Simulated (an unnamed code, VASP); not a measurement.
## Two plane-wave programs on Sc

File INCAR:

```
PREC = Accurate ; ENCUT = 520
EDIFF = 1E-7 ; ISMEAR = 0
SIGMA = 0.1 ; LREAL = F
LASPH = T ; NELM = 80
ALGO = Fast ; ISIF = 2
LWAVE = F ; LCHARG = F
GGA = PE ; NBANDS = 30
```

KPOINTS

```
regular mesh
0
Gamma
  6 6 4
```

Contents of POSCAR:

```
Sc
1.0
    1.8401783019     -5.8374236165      0.0000000000
    1.8401783019      5.8374236165      0.0000000000
    0.0000000000      0.0000000000      4.8700791314
Sc
4
Direct
    0.0980000000      0.9020000000      0.9100000000
    0.5980000000      0.4020000000      0.5900000000
    0.9020000000      0.0980000000      0.0900000000
    0.4020000000      0.5980000000      0.4100000000
```

Input for the unnamed code:

```yaml
crystal:
  lattice:
    - [1.8401783019, -5.8374236165, 0.0]
    - [1.8401783019, 5.8374236165, 0.0]
    - [0.0, 0.0, 4.8700791314]
  atoms:
    - { symbol: Sc, position: [0.098, 0.902, 0.91] }
    - { symbol: Sc, position: [0.598, 0.402, 0.59] }
    - { symbol: Sc, position: [0.902, 0.098, 0.09] }
    - { symbol: Sc, position: [0.402, 0.598, 0.41] }
basis:
  ecutwfc: 420
kpoints:
  mp_grid: { grid: [6, 6, 4] }
hamiltonian:
  xc: pbe
scf:
  occupations: { method: gaussian, width: 0.1 }
  lower_state_search: "off"
output:
  forces: true
  stress: true
  eigenvalues: true
```

Alike in both runs: task single point; functional PBE; k mesh 6 × 6 × 4; occupations gaussian, width 0.1 eV; no spin polarisation.

```csv
,VASP,unnamed code
version,VASP 6.6.1,unnamed code
potentials or method,"VASP PAW PBE potentials, release 64 (Sc_sv)","scalar-relativistic, plane waves, PAW"
plane-wave cutoff (eV),520,420
valence electrons in the cell,44,44
```

```tsv
	VASP	unnamed code	unnamed code less VASP
gap on the k mesh at the Fermi level (eV)	none	none	-
pressure (GPa)	0.5	0.1	-0.36
traceless stress, the component that is largest in VASP (GPa)	3.17	3.02	-0.147
rms of the force components (eV/Å)	1.449	1.416	-0.0329
```

Atom by atom the forces differ by 0.033 eV/Å (rms over components). A gap of «none» marks a metal or a gap that the smearing closes.
